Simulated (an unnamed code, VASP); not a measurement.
# Ru2S3: VASP beside the unnamed code

The input INCAR:

```
PREC = Accurate
ENCUT = 520
EDIFF = 1E-6
ISMEAR = 0
SIGMA = 0.2
LREAL = False
LASPH = True
NELM = 100
ALGO = Normal
ISIF = 2
LWAVE = False
LCHARG = True
GGA = PE
LELF = True
LVHAR = True
NBANDS = 57
```

KPOINTS

```
Automatic mesh
0
Gamma
  6 4 4
```

POSCAR

```
Ru2S3
1.0
    1.7819420374     -3.0864141449      0.0000000000
   -5.3458261122     -3.0864141448      0.0000000000
    0.0000000000      0.0000000000     -7.4372655043
Ru S
4 6
Direct
    0.5000000000      0.5000000000      0.7020895320
    0.0000000000      0.0000000000      0.7020895320
    0.5000000000      0.5000000000      0.2979104680
    0.0000000000      0.0000000000      0.2979104680
    0.0000000000      0.6666666667      0.8339487545
    0.5000000000      0.1666666667      0.8339487545
    0.0000000000      0.6666666667      0.1660512455
    0.5000000000      0.1666666667      0.1660512455
    0.5000000000      0.8333333333      0.5000000000
    1.0000000000      0.3333333333      0.5000000000
```

Input for the unnamed code:

```yaml
crystal:
  lattice:
    - [1.7819420374, -3.0864141449, 0.0]
    - [-5.3458261122, -3.0864141448, 0.0]
    - [0.0, 0.0, -7.4372655043]
  atoms:
    - { symbol: Ru, position: [0.5, 0.5, 0.702089532] }
    - { symbol: Ru, position: [0.0, 0.0, 0.702089532] }
    - { symbol: Ru, position: [0.5, 0.5, 0.297910468] }
    - { symbol: Ru, position: [0.0, 0.0, 0.297910468] }
    - { symbol: S, position: [0.0, 0.6666666667, 0.8339487545] }
    - { symbol: S, position: [0.5, 0.1666666667, 0.8339487545] }
    - { symbol: S, position: [0.0, 0.6666666667, 0.1660512455] }
    - { symbol: S, position: [0.5, 0.1666666667, 0.1660512455] }
    - { symbol: S, position: [0.5, 0.8333333333, 0.5] }
    - { symbol: S, position: [1.0, 0.3333333333, 0.5] }
basis:
  ecutwfc: 420
kpoints:
  mp_grid: { grid: [6, 4, 4] }
hamiltonian:
  xc: pbe
scf:
  occupations: { method: gaussian, width: 0.2 }
  lower_state_search: "off"
output:
  forces: true
  stress: true
  eigenvalues: true
```

Alike in both runs: task single point; functional PBE; k mesh 6 × 4 × 4; occupations gaussian, width 0.2 eV; no spin polarisation.

|  | VASP | unnamed code |
| --- | --- | --- |
| version | VASP 6.6.1 | unnamed code |
| potentials or method | VASP PAW PBE potentials, release 64 (Ru_pv, S) | scalar-relativistic, plane waves, PAW |
| plane-wave cutoff (eV) | 520 | 420 |
| valence electrons in the cell | 92 | 100 |

VASP gave:

* gap on the k mesh at the Fermi level (eV): none
* pressure (GPa): -0.1
* traceless stress, the component that is largest in VASP (GPa): 0.09
* rms of the force components (eV/Å): 0.009

**Question.** What did the unnamed code give for the same quantities?

**Answer.** gap on the k mesh at the Fermi level (eV): none; pressure (GPa): 0.0; traceless stress, the component that is largest in VASP (GPa): 0.03; rms of the force components (eV/Å): 0.008.

Atom by atom the forces differ by 0.006 eV/Å (rms over components). A gap of «none» marks a metal or a gap that the smearing closes. VASP's potentials hold 92 valence electrons a cell and the unnamed code's 100, so a difference there can come from the potentials and not from the codes.

Run times:

- unnamed code: 33 s of wall time on 1 thread of an Arm Neoverse V1, started by `dft run input.yaml --threads 1 --pin off --max-ram 2560MiB --backend cpu --events-out ev --progress --plain --runs-dir out`.

Each time is that of a single run on a host shared with other jobs, which can slow it. A run may also have computed things that aren't shown. The unnamed code was a development build.
